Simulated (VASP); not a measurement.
# I (C2/m) in VASP: a series of runs, part 2 of 2

VASP 6.6.1.

### 5 Relaxation of cell and atoms, BLYP

INCAR

```
SYSTEM = I
PREC = Accurate ; ENCUT = 600
EDIFF = 1E-7 ; ISMEAR = -1
SIGMA = 0.05 ; LREAL = .False.
LASPH = .True. ; NELM = 80
ALGO = Normal ; ISIF = 3
LWAVE = .False. ; LCHARG = .False.
GGA = B5 ; ALDAX = 1.0
AGGAX = 1.0 ; AGGAC = 1.0
ALDAC = 0.0 ; IBRION = 2
NSW = 80 ; EDIFFG = -0.005
```

KPOINTS

```
regular mesh
0
Gamma
  7 7 11
  0 0 0
```

POSCAR

```
I
1.0
    2.5383465792     -3.7066249365      0.0000000000
    2.5383465792      3.7066249365      0.0000000000
   -1.6208748370      0.0000000000      2.3810977968
I
1
Direct
    0.5000000000      0.5000000000      0.5000000000
```

Potentials or basis: VASP PAW PBE potentials, release 64 (I).

Started as:

```
$ cat potpaw_PBE.64/I/POTCAR > POTCAR
$ mpirun -np 1 vasp_std > vasp.out
```

OUTCAR:

```text
SYSTEM = I
   PREC = Accurate
   ENCUT = 600
   EDIFF = 1E-7
   ISMEAR = -1
   LREAL = .False.
   LASPH = .True.
   NELM = 80
   ISIF = 3
   GGA = B5
   IBRION = 2
   NSW = 80
   EDIFFG = -0.005

 ion  position               nearest neighbor table
   1  0.500  0.500  0.500-

  LATTYP: Found a base centered monoclinic cell.
 ALAT       =     5.0766931584
 B/A-ratio  =     1.4602517114
 C/A-ratio  =     0.5673826054
 COS(beta)  =    -0.5627202553

  Lattice vectors:

 A1 = (   2.5383465792,  -3.7066249365,   0.0000000000)
 A2 = (   2.5383465792,   3.7066249365,   0.0000000000)
 A3 = (  -1.6208748370,   0.0000000000,   2.3810977968)

Analysis of symmetry for initial positions (statically):
=====================================================================
 Subroutine PRICEL returns:
[... 518 lines left out ...]

 [... further k-points ...]

[... ionic steps 4 to 38 ...]

--------------------------------------- Ionic step       39  -------------------------------------------

 number of electron       6.9999998 magnetization

------------------------ aborting loop because EDIFF is reached ----------------------------------------
[... 65 lines left out ...]
--------------------------------------- Ionic step       41  -------------------------------------------

 number of electron       6.9999997 magnetization

 Free energy of the ion-electron system (eV)
  ---------------------------------------------------
  ext. energy  EPLUGINS =         0.00000000
  ---------------------------------------------------
  free energy    TOTEN  =        -1.13228005 eV

  energy without entropy =       -1.11811548  energy(sigma->0) =       -1.12519776

 E-fermi :  -3.0870     XC(G=0):  -3.7677

 val. band max:       -3.1719826054   @ k =  -0.1429  -0.2857   0.4545
 cond. band min:      -2.7971522056   @ k =   0.4286   0.4286   0.1818
 fundamental gap:      0.3748303998
 Fermi energy:        -3.0869649415

 k-point     1 :       0.0000    0.0000    0.0000
  band No.  band energies     occupation
      1     -15.8186      2.00000
      2      -5.0293      2.00000
      3      -5.0247      2.00000
      4       0.3217      0.00000
      5       1.3850      0.00000
      6       3.6441      0.00000
      7       3.7779      0.00000
[... 258 lines left out ...]
  FREE ENERGIE OF THE ION-ELECTRON SYSTEM (eV)
  ---------------------------------------------------
  free  energy   TOTEN  =        -1.1322800475 eV

  energy  without entropy=       -1.1181154800  energy(sigma->0) =       -1.12519776

 reached required accuracy - stopping structural energy minimisation
```

Run time: 25 min. Hardware: 1 thread of Intel Xeon Platinum 8559C (Emerald Rapids), shared host; peak memory 0.22 GiB.

Results:

```
Free energy                           : -1.1323 eV
Relaxed cell                          : a = 7.159 Å, b = 7.159 Å, c = 2.981 Å, α = 102.14°, β = 102.14°, γ = 117.40°
Space group after relaxing (to 0.1 Å) : Immm (No. 71)
Energy gained by relaxing             : 126.3 meV/atom
Ionic steps                           : 41
Pressure after relaxing               : 0.0 GPa
Band gap on the k mesh                : zero (an odd number of electrons rules out a gap without spin polarisation)
```

Step by step:
```csv
step,energy change (eV),largest force (eV/Å),pressure (GPa),volume (Å³)
1,0.0000,0.0000,3.11,44.81
3,-0.0427,0.0000,0.51,48.45
5,-0.0798,0.0000,0.32,54.54
7,-0.1064,0.0000,-0.04,68.31
9,-0.1077,0.0000,-0.05,69.80
11,-0.1159,0.0000,-0.14,84.02
13,-0.1234,0.0000,-0.06,107.62
15,-0.1239,0.0000,0.03,109.21
17,-0.1240,0.0000,0.03,110.79
19,-0.1241,0.0000,-0.02,113.72
21,-0.1242,0.0000,-0.01,113.67
23,-0.1246,0.0000,-0.01,115.09
25,-0.1256,0.0000,-0.06,120.63
27,-0.1258,0.0000,-0.07,123.45
29,-0.1258,0.0000,-0.07,123.69
31,-0.1261,0.0000,-0.04,124.78
33,-0.1262,0.0000,-0.01,125.74
35,-0.1262,0.0000,0.00,125.77
37,-0.1262,0.0000,0.00,125.69
39,-0.1262,0.0000,0.00,125.36
41,-0.1263,0.0000,0.00,124.03
```

Final structure:
```xyz
1
Lattice="3.6539 -6.1172 0.6930 3.6539 6.1172 0.6930 -1.6930 0.0000 2.4533" Properties=species:S:1:pos:R:3 pbc="T T T"
I     2.8074    0.0000    1.9196
```

Caveat: the volume moved by over 15 % at a fixed basis, so the end points are rough; the PAW data sets were made with another functional, which shifts forces and pressure a little; spin-orbit coupling is left out, which moves the levels of the heavy elements; an odd number of electrons without spin polarisation forces a metal; a magnetic or distorted state may lie lower.

### 6 Single point, PBEsol

INCAR

```
PREC = Accurate ; ENCUT = 520
EDIFF = 1E-7 ; ISMEAR = -1
SIGMA = 0.05 ; LREAL = F
LASPH = T ; NELM = 100
ALGO = Normal ; ISIF = 2
LWAVE = F ; LCHARG = F
GGA = PS ; NBANDS = 10
```

KPOINTS

```
regular mesh
0
Gamma
  4 4 6
```

POSCAR is that of step 5.

Potentials or basis: VASP PAW PBE potentials, release 64 (I).

Started as:

```
$ cat potpaw_PBE.64/I/POTCAR > POTCAR
$ mpirun -np 1 vasp_std > vasp.out
```

OUTCAR:

```text
PREC = Accurate
   ENCUT = 520
   EDIFF = 1E-7
   ISMEAR = -1
   LREAL = F
   LASPH = T
   NELM = 100
   ISIF = 2
   GGA = PS

 ion  position               nearest neighbor table
   1  0.500  0.500  0.500-

  LATTYP: Found a base centered monoclinic cell.
 ALAT       =     5.0766931584
 B/A-ratio  =     1.4602517114
 C/A-ratio  =     0.5673826054
 COS(beta)  =    -0.5627202553

  Lattice vectors:

 A1 = (   2.5383465792,  -3.7066249365,   0.0000000000)
 A2 = (   2.5383465792,   3.7066249365,   0.0000000000)
 A3 = (  -1.6208748370,   0.0000000000,   2.3810977968)

Analysis of symmetry for initial positions (statically):
=====================================================================
 Subroutine PRICEL returns:
 Original cell was already a primitive cell.

 Routine SETGRP: Setting up the symmetry group for a
 base centered monoclinic supercell.

 Subroutine GETGRP returns: Found  4 space group operations
 (whereof  4 operations were pure point group operations)
 out of a pool of  4 trial point group operations.

The static configuration has the point symmetry C_2h.

Analysis of symmetry for dynamics (positions and initial velocities):
=====================================================================
 Subroutine PRICEL returns:
 Original cell was already a primitive cell.

 Routine SETGRP: Setting up the symmetry group for a
 base centered monoclinic supercell.

 Subroutine GETGRP returns: Found  4 space group operations
 (whereof  4 operations were pure point group operations)
 out of a pool of  4 trial point group operations.

The dynamic configuration has the point symmetry C_2h.

 Subroutine INISYM returns: Found  4 space group operations
 (whereof  4 operations are pure point group operations),
 and found     1 'primitive' translations

[... 114 lines left out ...]
  Fermi-wavevector in a.u.,A,eV,Ry     =   0.881716  1.666201 10.577477  0.777423
  Thomas-Fermi vector in A             =   2.002249
   LORBIT       =      0    0 simple, 1 ext, 2 COOP (PROOUT), +10 PAW based schemes
   GGA     = PS    functional components
   LHFCALC =     F    Hartree Fock is set to
   AEXX    =    0.0000 exact exchange contribution
   IVDW    =     0    specifies the selected vdW correction
   LEPSILON=     F    determine dielectric tensor
   LRPA    =     F    only Hartree local field effects (RPA)
 non-spin polarized calculation
  energy-cutoff  :      520.00
  volume of cell :       44.81
 maximum number of plane-waves:      1223
 NGX is ok and might be reduce to    36

 number of electron       7.0000000 magnetization

 Free energy of the ion-electron system (eV)
  ---------------------------------------------------
  ext. energy  EPLUGINS =         0.00000000
  ---------------------------------------------------
  free energy    TOTEN  =        -1.56587352 eV

  energy without entropy =       -1.55747305  energy(sigma->0) =       -1.56167329

 E-fermi :   2.4568     XC(G=0):  -7.9397

 val. band max:        2.4565875448   @ k =   0.2500   0.2500   0.5000
 cond. band min:       2.4580235504   @ k =   0.5000   0.0000   0.5000
 fundamental gap:      0.0014360056
 Fermi energy:         2.4568242517

 k-point     1 :       0.0000    0.0000    0.0000
  band No.  band energies     occupation
      1     -11.5951      2.00000
      2       0.4754      2.00000
      3       0.5326      2.00000
      4       5.9384      0.00000
      5       6.2378      0.00000
      6       9.8567      0.00000
      7      10.1447      0.00000
      8      12.6406      0.00000
      9      12.6699      0.00000
     10      17.7563      0.00000
[... 287 lines left out ...]
 k-point    24 :      -0.2500    0.2500    0.3333
  band No.  band energies     occupation
      1      -9.6541      2.00000
      2      -1.4910      2.00000
      3       0.3693      2.00000
      4       1.3439      2.00000
      5       9.0423      0.00000
      6       9.3852      0.00000
      7      10.4087      0.00000
      8      13.2789      0.00000
      9      14.9946      0.00000
     10      15.8008      0.00000

 [... further k-points ...]

------------------------ aborting loop because EDIFF is reached ----------------------------------------

  FORCE on cell =-STRESS in cart. coord.  units (eV):
  Direction    XX          YY          ZZ          XY          YZ          ZX
  --------------------------------------------------------------------------------------
  -------------------------------------------------------------------------------------
  Total       -0.1085545     -0.0823932     -0.2403678      0.0000000      0.0000000      0.1642613
  in kB       -3.8816980     -2.9462192     -8.5950817      0.0000000      0.0000000      5.8736638
  external PRESSURE =      -5.1409996 kB  Pullay stress =       0.0000000 kB

 VOLUME and BASIS-vectors are now :
 -----------------------------------------------------------------------------
  energy-cutoff  :      520.00
  volume of cell :       44.81
      direct lattice vectors                 reciprocal lattice vectors
     2.538346579 -3.706624936  0.000000000     0.196978618 -0.134893605  0.134088438
     2.538346579  3.706624936  0.000000000     0.196978618  0.134893605  0.134088438
    -1.620874837  0.000000000  2.381097797     0.000000000  0.000000000  0.419974350

 POSITION                                       TOTAL-FORCE (eV/Angst)
 -----------------------------------------------------------------------------------
      1.72791      0.00000      1.19055         0.000000     -0.000000      0.000000
 -----------------------------------------------------------------------------------
    total drift:                                0.000000      0.000000      0.000000

  FREE ENERGIE OF THE ION-ELECTRON SYSTEM (eV)
  ---------------------------------------------------
  free  energy   TOTEN  =        -1.5658735177 eV

  energy  without entropy=       -1.5574730544  energy(sigma->0) =       -1.56167329
```

Run time: 8.3 s. Hardware: 1 thread of Intel Xeon Platinum 8488C (Sapphire Rapids), shared host; peak memory 0.17 GiB.

Results:

| Property | Result |
| --- | --- |
| Free energy | -1.5659 eV |
| Pressure | -0.5 GPa |
| Band gap on the k mesh | zero (an odd number of electrons rules out a gap without spin polarisation) |

Stress tensor (GPa, compression positive):
```
-0.39  0.00  0.59
 0.00 -0.29  0.00
 0.59  0.00 -0.86
```

Caveat: the k points lie up to 0.44 Å⁻¹ apart, too coarse for converged energies and pressures of a metal; the PAW data sets were made with another functional, which shifts forces and pressure a little; spin-orbit coupling is left out, which moves the levels of the heavy elements; an odd number of electrons without spin polarisation forces a metal; a magnetic or distorted state may lie lower.

### 7 Summary

```csv
task,level,potentials or basis,cell,k mesh,cutoff (eV),smearing,gap on the mesh (eV),pressure (GPa)
single point,PBE,"VASP PAW PBE potentials, release 64 (I)",as given,7 × 7 × 11,520,gaussian 0.01 eV,none,1.0
single point,RPBE,"VASP PAW PBE potentials, release 64 (I)",as given,7 × 7 × 11,520,gaussian 0.02 eV,none,2.3
single point,LDA,"VASP PAW LDA potentials, release 64 (I)",as given,7 × 7 × 11,520,gaussian 0.1 eV,none,-1.3
relaxation of cell and atoms,BLYP,"VASP PAW PBE potentials, release 64 (I)",relaxed,7 × 7 × 11,600,fermi-dirac 0.05 eV,none,0.0
single point,PBEsol,"VASP PAW PBE potentials, release 64 (I)",as given,4 × 4 × 6,520,fermi-dirac 0.05 eV,none,-0.5
```

Alike in all rows: no spin polarisation.

Caveats: some runs use coarse meshes; spin-orbit coupling is left out, which moves the levels of the heavy elements; an odd number of electrons without spin polarisation forces a metal; a magnetic or distorted state may lie lower; the PAW data sets were made with another functional, which shifts forces and pressure a little (at least some runs); the volume moved by over 15 % at a fixed basis, so the end points are rough (at least some runs).

Total energies depend on the potentials used, so only differences within one code and one set of settings carry meaning.

The gap in the log of VASP goes by the Fermi energy; the results here count the filled bands.